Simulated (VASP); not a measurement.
## Ti: relaxation of cell and atoms with PBE

Crystal: Ti.

```
Ti
1.0
     2.44612   -3.37885    0.00000
     2.44612    3.37885    0.00000
     0.00000    0.00000    2.28914
Ti
1
Direct
  0.00000 0.00000 0.00000
```

The cell was generated, and may not be a known phase.

```
Program                : VASP 6.6.1
Task                   : relaxation of cell and atoms
Functional             : PBE
Potentials or basis    : VASP PAW PBE potentials, release 64 (Ti_sv)
Cutoff                 : 600 eV
k mesh                 : 4 × 4 × 8
Occupations            : gaussian, width 0.1 eV
Spin                   : no spin polarisation
Dipole correction      : no
Further INCAR settings : ALGO = Fast; EDIFF = 1e-06; IBRION = 2; EDIFFG = -0.04; NSW = 90; ISIF = 3
```

- Relaxed volume: 17.78 Å³/atom
- Relaxed cell: a = 2.759 Å, b = 2.759 Å, c = 2.699 Å, α = 90.00°, β = 90.00°, γ = 120.05°
- Space group after relaxing (to 0.1 Å): P6/mmm (No. 191)
- Energy gained by relaxing: 2040.6 meV/atom
- Ionic steps: 13
- Pressure after relaxing: 0.1 GPa
- Band gap on the k mesh: zero (bands 6 and 7 overlap by 0.41 eV)

Stress tensor (GPa, compression positive):
```
 0.14  0.00  0.00
 0.00 -0.03  0.00
 0.00  0.00  0.14
```

The path:
```tsv
step	energy change (eV)	largest force (eV/Å)	pressure (GPa)	volume (Å³)
1	0.0000	0.0000	-7.96	37.84
2	-0.7416	0.0000	-9.21	28.31
3	-1.6547	0.0000	6.68	17.80
4	-1.8520	0.0000	10.24	16.17
5	-1.8561	0.0000	12.36	15.88
6	-1.9829	0.0000	1.76	17.54
7	-1.9984	0.0000	-2.43	18.35
8	-1.9988	0.0000	-3.42	18.54
9	-2.0306	0.0000	-2.79	18.30
10	-2.0368	0.0000	-2.03	18.16
11	-2.0404	0.0000	0.41	17.72
12	-2.0404	0.0000	0.27	17.74
13	-2.0406	0.0000	0.08	17.78
```

Final structure:
```cif
data_structure
_symmetry_space_group_name_H-M 'P 1'
_symmetry_Int_Tables_number 1
_cell_length_a 2.7589
_cell_length_b 2.7589
_cell_length_c 2.6986
_cell_angle_alpha 90.000
_cell_angle_beta 90.000
_cell_angle_gamma 120.050
_cell_volume 17.78
loop_
_atom_site_label
_atom_site_type_symbol
_atom_site_fract_x
_atom_site_fract_y
_atom_site_fract_z
_atom_site_occupancy
Ti1 Ti 0.00000 0.00000 0.00000 1
```

Levels at points of the mesh, in eV from the Fermi level:
```
           k point  band 2  band 3  band 4  band 5  band 6  band 7  band 8  band 9  band 10
(0.00, 0.00, 0.00)  -32.51  -32.35  -32.35   -5.77   -1.26    1.11    1.12    3.86     3.87
(0.50, 0.00, 0.00)  -33.18  -32.54  -32.41   -2.37   -0.44    0.87    1.89    3.48     4.25
(0.50, 0.50, 0.00)  -33.18  -32.54  -32.41   -2.37   -0.44    0.86    1.89    3.48     4.25
(0.00, 0.00, 0.50)  -33.22  -32.29  -32.29   -2.20   -0.48    1.52    1.54    2.43     2.44
(0.50, 0.00, 0.50)  -33.08  -33.06  -32.47   -2.37   -1.06    1.62    4.37    4.66     6.08
(0.50, 0.50, 0.50)  -33.08  -33.06  -32.47   -2.37   -1.06    1.63    4.37    4.66     6.15
```

It took 3.7 min on 1 thread of AMD EPYC 9R45 96-Core Processor (Zen 5) (shared host), peak memory 0.15 GiB.

Caveat: the k points lie up to 0.66 Å⁻¹ apart in the final cell; the volume moved by over 15 % at a fixed basis, so the end points are rough.
